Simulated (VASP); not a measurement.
# NaHF2 (R-3m) in VASP: further runs

The runs below take NaHF2 through single point, with PBEsol.

Program: VASP 6.6.1. These are calculated values, not measurements. Logs are shortened: lines on timing, memory, paths and dates and some standing lists are left out, and cuts for length are marked.

### Step 1. The cell of the first run

Symmetry: R-3m, No. 166, trigonal system. The conventional cell has a = 3.307 Å, b = 3.307 Å, c = 13.696 Å, α = 90.00°, β = 90.00°, γ = 120.00°. Within 3.0 Å of Na (site symmetry -3m) lie 6 F at 2.23 Å and 6 H at 2.98 Å. Within 1.5 Å of H (site symmetry -3m) lie 2 F at 1.13 Å. F (site symmetry 3m) has 1 H at 1.13 Å within 1.5 Å.

### Step 2. Single point, PBEsol

INCAR reads:

```
PREC = Accurate ; ENCUT = 520
EDIFF = 1E-6 ; ISMEAR = 0
SIGMA = 0.01 ; LREAL = F
LASPH = T ; NELM = 60
ALGO = Normal ; ISIF = 2
LWAVE = F ; LCHARG = F
GGA = PS ; NBANDS = 19
```

KPOINTS reads:

```
regular mesh
0
Gamma
  8 8 8
```

POSCAR reads:

```
NaHF2
1.0
    1.6536869983      0.9547566336      4.5653882011
   -1.6536869983      0.9547566336      4.5653882011
    0.0000000000     -1.9095132672      4.5653882011
Na H F
1 1 2
Direct
    0.0000000000      0.0000000000      0.0000000000
    0.5000000000      0.5000000000      0.5000000000
    0.4172501708      0.4172501708      0.4172501708
    0.5827498292      0.5827498292      0.5827498292
```

Potentials or basis: VASP PAW PBE potentials, release 64 (Na_pv, H, F).

Run with:

```console
cat potpaw_PBE.64/Na_pv/POTCAR potpaw_PBE.64/H/POTCAR potpaw_PBE.64/F/POTCAR > POTCAR
mpirun -np 1 vasp_std > vasp.out
```

OUTCAR:

```text
PREC = Accurate
   ENCUT = 520
   EDIFF = 1E-6
   ISMEAR = 0
   LREAL = F
   LASPH = T
   NELM = 60
   ISIF = 2
   GGA = PS

 ion  position               nearest neighbor table
   1  0.000  0.000  0.000-   4 2.23   3 2.23   4 2.23   4 2.23   3 2.23   3 2.23
   2  0.500  0.500  0.500-   3 1.13   4 1.13
   3  0.417  0.417  0.417-   2 1.13   1 2.23   1 2.23   1 2.23
   4  0.583  0.583  0.583-   2 1.13   1 2.23   1 2.23   1 2.23

  LATTYP: Found a trigonal (rhomboedric) cell.
 ALAT       =     4.9486372209
 COS(alpha) =     0.7766605796

  Lattice vectors:

 A1 = (   1.6536869983,   0.9547566336,   4.5653882011)
 A2 = (  -1.6536869983,   0.9547566336,   4.5653882011)
 A3 = (   0.0000000000,  -1.9095132672,   4.5653882011)

Analysis of symmetry for initial positions (statically):
=====================================================================
 Subroutine PRICEL returns:
 Original cell was already a primitive cell.

 Routine SETGRP: Setting up the symmetry group for a
 trigonal (rhombohedral) supercell.

 Subroutine GETGRP returns: Found 12 space group operations
 (whereof 12 operations were pure point group operations)
 out of a pool of 12 trial point group operations.

The static configuration has the point symmetry D_3d.

Analysis of symmetry for dynamics (positions and initial velocities):
=====================================================================
 Subroutine PRICEL returns:
 Original cell was already a primitive cell.

 Routine SETGRP: Setting up the symmetry group for a
 trigonal (rhombohedral) supercell.

 Subroutine GETGRP returns: Found 12 space group operations
 (whereof 12 operations were pure point group operations)
 out of a pool of 12 trial point group operations.

The dynamic configuration has the point symmetry D_3d.

 Subroutine INISYM returns: Found 12 space group operations
 (whereof 12 operations are pure point group operations),
 and found     1 'primitive' translations

----------------------------------------------------------------------------------------

                                     Primitive cell
[... 89 lines left out ...]
   ISPIN  =      1    spin polarized calculation?
   LNONCOLLINEAR =      F non collinear calculations
   LSORBIT =      F    spin-orbit coupling
   LASPH  =      T    aspherical Exc in radial PAW
   ENCUT  =  520.0 eV  38.22 Ry    6.18 a.u.   9.20  9.20  9.20*2*pi/ulx,y,z
   NELM   =     60;   NELMIN=  2; NELMDL= -5     # of ELM steps
   EDIFF  = 0.1E-05   stopping-criterion for ELM
   LREAL  =      F    real-space projection
   EDIFFG = 0.1E-04   stopping-criterion for IOM
   NSW    =      0    number of steps for IOM
   IBRION =     -1    ionic relax: 0-MD 1-quasi-New 2-CG
   NFREE  =      0    steps in history (QN), initial steepest desc. (CG)
   ISIF   =      2    stress and relaxation
   ISYM   =      2    0-nonsym 1-usesym 2-fastsym
   POTIM  = 0.5000    time-step for ionic-motion
   TEBEG  =    0.0;   TEEND  =   0.0 temperature during run
   PSTRESS=    0.0 pullay stress
   NELECT =      22.0000    total number of electrons
   NUPDOWN=      -1.0000    fix difference up-down
   EMIN   =  10.00;   EMAX   =-10.00  energy-range for DOS
   EFERMI =   0.00;   METHOD = LEGACY
   ISMEAR =     0;   SIGMA  =   0.01  broadening in eV -4-tet -1-fermi 0-gaus
   EFERMI_NEDOS =   21; number of points for ismear=-14 and -15
   IALGO  =     38    algorithm
   IMIX   =      4    mixing-type and parameters
     AMIX     =   0.40;   BMIX     =  1.00
     AMIX_MAG =   1.60;   BMIX_MAG =  1.00
  volume/ion in A,a.u.               =      10.81        72.96
  Fermi-wavevector in a.u.,A,eV,Ry     =   1.306845  2.469579 23.236625  1.707844
  Thomas-Fermi vector in A             =   2.437620
   LORBIT       =      0    0 simple, 1 ext, 2 COOP (PROOUT), +10 PAW based schemes
   GGA     = PS    functional components
   LHFCALC =     F    Hartree Fock is set to
   AEXX    =    0.0000 exact exchange contribution
   IVDW    =     0    specifies the selected vdW correction
   LEPSILON=     F    determine dielectric tensor
   LRPA    =     F    only Hartree local field effects (RPA)
 non-spin polarized calculation
 Gauss-broadening in eV      SIGMA  =   0.01
  energy-cutoff  :      520.00
  volume of cell :       43.25
 maximum number of plane-waves:      1181
 NGX is ok and might be reduce to    40

 number of electron      22.0000001 magnetization

 Free energy of the ion-electron system (eV)
  ---------------------------------------------------
  ext. energy  EPLUGINS =         0.00000000
  ---------------------------------------------------
  free energy    TOTEN  =       -17.64403974 eV

  energy without entropy =      -17.64403974  energy(sigma->0) =      -17.64403974

 E-fermi :  -3.3838     XC(G=0):  -8.6830

 val. band max:       -3.5264384506   @ k =   0.5000   0.5000   0.5000
 cond. band min:       3.6885793310   @ k =   0.0000   0.0000   0.0000
 fundamental gap:      7.2150177816
 Fermi energy:        -3.3838113409

 k-point     1 :       0.0000    0.0000    0.0000
  band No.  band energies     occupation
      1     -24.1044      2.00000
      2     -22.9931      2.00000
      3     -21.5276      2.00000
      4     -21.5276      2.00000
      5     -21.2638      2.00000
      6      -8.7161      2.00000
[... 505 lines left out ...]
      6      -8.3547      2.00000
[... 11 lines left out ...]
     18      16.8702      0.00000
     19      17.6743      0.00000

 [... further k-points ...]

------------------------ aborting loop because EDIFF is reached ----------------------------------------

  FORCE on cell =-STRESS in cart. coord.  units (eV):
  Direction    XX          YY          ZZ          XY          YZ          ZX
  --------------------------------------------------------------------------------------
  -------------------------------------------------------------------------------------
  Total        1.0259244      1.0259244      1.2165098     -0.0000000      0.0000000      0.0000000
  in kB       38.0058970     38.0058970     45.0662294     -0.0000000      0.0000000      0.0000000
  external PRESSURE =      40.3593411 kB  Pullay stress =       0.0000000 kB

 VOLUME and BASIS-vectors are now :
 -----------------------------------------------------------------------------
  energy-cutoff  :      520.00
  volume of cell :       43.25
      direct lattice vectors                 reciprocal lattice vectors
     1.653686998  0.954756634  4.565388201     0.302354678  0.174564555  0.073013141
    -1.653686998  0.954756634  4.565388201    -0.302354678  0.174564555  0.073013141
     0.000000000 -1.909513267  4.565388201     0.000000000 -0.349129110  0.073013141

 POSITION                                       TOTAL-FORCE (eV/Angst)
 -----------------------------------------------------------------------------------
      0.00000      0.00000      0.00000        -0.000000     -0.000000      0.000000
      0.00000      0.00000      6.84808         0.000000     -0.000000      0.000000
      0.00000      0.00000      5.71473        -0.000000      0.000000     -0.052599
      0.00000      0.00000      7.98144        -0.000000     -0.000000      0.052599
 -----------------------------------------------------------------------------------
    total drift:                               -0.000000     -0.000000     -0.000000

  FREE ENERGIE OF THE ION-ELECTRON SYSTEM (eV)
  ---------------------------------------------------
  free  energy   TOTEN  =       -17.6440397403 eV

  energy  without entropy=      -17.6440397403  energy(sigma->0) =      -17.64403974
```

OSZICAR:

```text
N       E                     dE             d eps       ncg     rms          rms(c)
DAV:   1     0.196442793729E+03    0.19644E+03   -0.12251E+04  2546   0.130E+03
DAV:   2    -0.464456414299E+01   -0.20109E+03   -0.19123E+03  2592   0.378E+02
DAV:   3    -0.186059148908E+02   -0.13961E+02   -0.13902E+02  3114   0.963E+01
DAV:   4    -0.187718755279E+02   -0.16596E+00   -0.16588E+00  2945   0.111E+01
DAV:   5    -0.187738175165E+02   -0.19420E-02   -0.19419E-02  2853   0.117E+00    0.641E+00
DAV:   6    -0.176489152714E+02    0.11249E+01   -0.30079E+00  2767   0.149E+01    0.218E+00
DAV:   7    -0.176348319655E+02    0.14083E-01   -0.69321E-02  2650   0.216E+00    0.136E+00
DAV:   8    -0.176419161252E+02   -0.70842E-02   -0.34066E-02  2670   0.200E+00    0.170E-01
DAV:   9    -0.176432310076E+02   -0.13149E-02   -0.36975E-03  2756   0.499E-01    0.844E-02
DAV:  10    -0.176440070434E+02   -0.77604E-03   -0.60857E-04  2528   0.230E-01    0.178E-02
DAV:  11    -0.176440290824E+02   -0.22039E-04   -0.64278E-05  2894   0.676E-02    0.117E-02
DAV:  12    -0.176440399194E+02   -0.10837E-04   -0.19746E-05  2537   0.358E-02    0.566E-03
DAV:  13    -0.176440397403E+02    0.17905E-06   -0.20032E-06  2750   0.152E-02
   1 F= -.17644040E+02 E0= -.17644040E+02  d E =-.992803E-93
```

It took 94 s on 1 thread of AMD EPYC 7R13 (Zen 3), shared host; peak memory 0.21 GiB.

Results:

```
Free energy            : -17.6440 eV
Pressure               : 4.0 GPa
Largest force          : 0.053 eV/Å
Band gap on the k mesh : 7.21 eV (least direct gap 7.44 eV)
```

Forces on the atoms (eV/Å):
```
Na   0.000  0.000  0.000
H    0.000  0.000  0.000
F    0.000  0.000 -0.053
F    0.000  0.000  0.053
```

Caveat: the cell stands under pressure; the PAW data sets were made with another functional, which shifts forces and pressure a little. A k mesh can miss the band edges.

(Part 1 of 2 ends here.)
